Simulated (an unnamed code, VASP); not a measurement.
**Two plane-wave programs on Nb4N**

```
Nb N
1.0
     3.31112    0.00000    0.00000
     0.00000    3.31112    0.00000
     0.00000    0.00000   21.79930
Nb N
4 1
Cartesian
  1.6556 1.6556 4.0000
  0.0000 0.0000 5.6556
  1.6556 1.6556 7.2742
  0.0000 0.0000 8.7993
  0.0000 0.0000 12.2093
```

Alike in both runs: task single point; functional PBE; k mesh 8 × 8 × 1; occupations gaussian, width 0.1 eV; collinear spin.

|  | VASP | unnamed code |
| --- | --- | --- |
| version | VASP 6.6.1 | unnamed code |
| potentials or method | VASP PAW PBE potentials, release 64 (Nb_sv, N) | scalar-relativistic, plane waves, PAW |
| plane-wave cutoff (eV) | 520 | 420 |
| valence electrons in the cell | 57 | 57 |

VASP gave:

```
gap on the k mesh at the Fermi level (eV)                     : none
rms of the force components (eV/Å)                            : 0.324
net moment per atom (μB)                                      : 0.41
size of the moment on the site where the two differ most (μB) : 1.83
```

Question: Estimate the unnamed code's values.

Answer: gap on the k mesh at the Fermi level (eV): none; rms of the force components (eV/Å): 0.324; net moment per atom (μB): 0.40; size of the moment on the site where the two differ most (μB): 2.67.

Site moments also hang on the region over which each program counts them. Atom by atom the forces differ by 0.006 eV/Å (rms over components). A gap of «none» marks a metal or a gap that the smearing closes. The unnamed code's warnings: stability check not made.

Time and hardware:

|  | VASP | unnamed code |
| --- | --- | --- |
| wall time | not given | 51 s |
| run on | 1 core | 1 thread |
| processor | Intel Xeon 6975P-C (Granite Rapids) | Arm Neoverse V1 |
| launch command | `mpirun -np 1 vasp_std > vasp.out` | `dft run input.yaml --threads 1 --pin off --max-ram 3072MiB --backend cpu --events-out ev --progress --plain --runs-dir out` |

Each time is that of a single run on a shared host, so it is rough. A time includes anything else that the run computed. The unnamed code was a development build.
